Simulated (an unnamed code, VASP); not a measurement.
CaO: VASP beside the unnamed code

The input INCAR:

```
PREC = Accurate
ENCUT = 520
EDIFF = 1E-6
ISMEAR = -1
SIGMA = 0.03
LREAL = F
LASPH = T
NELM = 80
ALGO = Normal
ISIF = 2
LWAVE = F
LCHARG = T
GGA = PE
LELF = T
LVHAR = T
NBANDS = 15
```

Contents of KPOINTS:

```
Automatic mesh
0
Gamma
  9 9 9
```

Contents of POSCAR:

```
CaO
1.0
   -0.0979600000      2.4000200000      2.4000200000
    2.4000200000     -0.0979600000      2.4000200000
    2.4000200000      2.4000200000     -0.0979600000
Ca O
1 1
Direct
    0.0000000000      0.0000000000      0.0000000000
    0.5000000000      0.5000000000      0.5000000000
```

Input for the unnamed code:

```yaml
crystal:
  lattice:
    - [-0.09796, 2.40002, 2.40002]
    - [2.40002, -0.09796, 2.40002]
    - [2.40002, 2.40002, -0.09796]
  atoms:
    - { symbol: Ca, position: [0.0, 0.0, 0.0] }
    - { symbol: O, position: [0.5, 0.5, 0.5] }
kpoints:
  mp_grid: { grid: [9, 9, 9] }
scf:
  occupations: { method: fermi_dirac, width: 0.03 }
hamiltonian:
  xc: pbe
  pseudopotentials: { kind: all_electron, lapw: { basis_error: 0.00025 } }
output:
  forces: true
  stress: true
  eigenvalues: true
```

Change from the starting cell: equal xy, yz and zx shear strains of -4 %.

Alike in both runs: task single point; functional PBE; k mesh 9 × 9 × 9; occupations fermi-dirac, width 0.03 eV; no spin polarisation.

|  | VASP | unnamed code |
| --- | --- | --- |
| version | VASP 6.6.1 | unnamed code |
| potentials or method | VASP PAW PBE potentials, release 64 (Ca_sv, O), cutoff 520 eV | all-electron LAPW, scalar-relativistic |

VASP gave:

- gap on the k mesh at the Fermi level (eV): 3.55
- pressure (GPa): -3.6
- traceless stress, the component that is largest in VASP (GPa): 2.68

Problem. Estimate the unnamed code's values.

Solution. gap on the k mesh at the Fermi level (eV): 3.56; pressure (GPa): -4.0; traceless stress, the component that is largest in VASP (GPa): 2.69.

The unnamed code ran all-electron here, and VASP with PAW potentials.

Cost of the runs:

- unnamed code: 14 s of wall time on 1 thread of an Arm Neoverse V1, started by `dft run input.yaml --threads 1 --pin off --max-ram 2048MiB --backend cpu --events-out ev --progress --plain --runs-dir out`.

Each run was timed once on a shared host, so it is rough. A run may also have computed things that aren't shown. The unnamed code was a development build. These times show the scale of the cost.
